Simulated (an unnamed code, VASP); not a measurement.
**One calculation of TiH5, two programs**

```
Ti H
1.0
     3.59480    0.00000    0.00000
    -1.79740    3.11319    0.00000
     0.00000    0.00000    4.44717
Ti H
1 5
Direct
  0.00000 0.00000 0.00000
  0.33333 0.66667 0.64762
  0.66667 0.33333 0.64762
  0.66667 0.33333 0.35238
  0.33333 0.66667 0.35238
  0.00000 0.00000 0.50000
```

Alike in both runs: task relaxation of cell and atoms; functional PBE; k mesh 6 × 6 × 4; occupations gaussian, width 0.1 eV; no spin polarisation.

|  | VASP | unnamed code |
| --- | --- | --- |
| version | VASP 6.6.1 | unnamed code |
| potentials or method | VASP PAW PBE potentials, release 64 (Ti_sv, H), cutoff 600 eV | scalar-relativistic, plane waves, PAW |
| valence electrons in the cell | 17 | 17 |

```csv
,VASP,unnamed code,unnamed code less VASP
"gap on the k mesh at the Fermi level, each at its own relaxed structure (eV)",none,none,-
relaxed volume (Å³/atom),5.09,5.10,+0.006
relaxed cell length with the largest relative difference (Å),3.883,3.894,+0.0113
```

A gap of «none» marks a metal or a gap that the smearing closes.

Noted on VASP's run: the volume moved by over 15 %.

Time and hardware:

|  | VASP | unnamed code |
| --- | --- | --- |
| wall time | not given | 12 s |
| run on | 1 core | 1 thread |
| processor | Intel Xeon 6975P-C (Granite Rapids) | Arm Neoverse V1 |
| launch command | `mpirun -np 1 vasp_std > vasp.out` | `dft run input.yaml --threads 1 --pin off --max-ram 2560MiB --backend cpu --events-out ev --progress --plain --runs-dir out` |

Each run was timed once on a host shared with other jobs, which can slow it. The unnamed code's time covers its whole relaxation, of 11 steps. The unnamed code was a development build.
